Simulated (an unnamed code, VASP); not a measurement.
## Two plane-wave programs on SiSe4

The input INCAR:

```
SYSTEM = SiSe4
ALGO = Normal
EDIFF = 1E-6
EDIFFG = -0.04
ENCUT = 600
GGA = PE
IBRION = 2
ISIF = 3
ISMEAR = 0
LASPH = .True.
LCHARG = .False.
LREAL = .False.
LWAVE = .False.
NELM = 80
NSW = 90
PREC = Accurate
SIGMA = 0.1
```

The input KPOINTS:

```
k-points
0
Gamma
  4 4 4
  0 0 0
```

File POSCAR:

```
SiSe4
1.0
   -3.4287157000      3.4287157000      3.4287157000
    3.4287157000     -3.4287157000      3.4287157000
    3.4287157000      3.4287157000     -3.4287157000
Si Se
1 4
Direct
    0.0000000000      0.0000000000      0.0000000000
    0.3495999900      0.3495999900      0.3495999900
    0.6504000100      0.0000000000      0.0000000000
    0.0000000000      0.0000000000      0.6504000100
    0.0000000000      0.6504000100      0.0000000000
```

Input for the unnamed code:

```yaml
crystal:
  lattice:
    - [-3.4287157, 3.4287157, 3.4287157]
    - [3.4287157, -3.4287157, 3.4287157]
    - [3.4287157, 3.4287157, -3.4287157]
  atoms:
    - { symbol: Si, position: [0.0, 0.0, 0.0] }
    - { symbol: Se, position: [0.34959999, 0.34959999, 0.34959999] }
    - { symbol: Se, position: [0.65040001, 0.0, 0.0] }
    - { symbol: Se, position: [0.0, 0.0, 0.65040001] }
    - { symbol: Se, position: [0.0, 0.65040001, 0.0] }
basis:
  ecutwfc: 420
kpoints:
  mp_grid: { grid: [4, 4, 4] }
hamiltonian:
  xc: pbe
scf:
  occupations: { method: gaussian, width: 0.1 }
  lower_state_search: "off"
output:
  forces: true
  stress: true
  eigenvalues: true
relax:
  adjacent_minimum: "off"
  f_tol: 0.04
  max_steps: 70
  cell: { stress_tol: 0.4 }
```

Change from the starting cell: species swapped into the GeF4 type (I-43m, No. 217).

Alike in both runs: task relaxation of cell and atoms; functional PBE; k mesh 4 × 4 × 4; occupations gaussian, width 0.1 eV; no spin polarisation.

|  | VASP | unnamed code |
| --- | --- | --- |
| version | VASP 6.6.1 | unnamed code |
| potentials or method | VASP PAW PBE potentials, release 64 (Si, Se), cutoff 600 eV | scalar-relativistic, plane waves, PAW |
| valence electrons in the cell | 28 | 68 |

The unnamed code gave:

| Quantity | Value |
| --- | --- |
| gap on the k mesh at the Fermi level, each at its own relaxed structure (eV) | none |
| relaxed volume (Å³/atom) | 25.01 |
| relaxed cell length with the largest relative difference (Å) | 5.456 |

Problem. Which values does VASP return?

Solution. gap on the k mesh at the Fermi level, each at its own relaxed structure (eV): none; relaxed volume (Å³/atom): 25.21; relaxed cell length with the largest relative difference (Å): 5.471.

A gap of «none» marks a metal or a gap that the smearing closes. VASP's potentials hold 28 valence electrons a cell and the unnamed code's 68, so a difference there can come from the potentials and not from the codes.

Noted on VASP's run: the volume moved by over 15 %.

Cost of the runs:

- unnamed code: 31 s of wall time on 1 thread of an Intel Xeon at 2.7 GHz, started by `dft run input.yaml --threads 1 --pin off --max-ram 2560MiB --backend cpu --events-out ev --progress --plain --runs-dir out`.

Each run was timed once on a host shared with other jobs, which can slow it. The unnamed code's time covers its whole relaxation, of 7 steps. The unnamed code was a development build. These times show the scale of the cost.
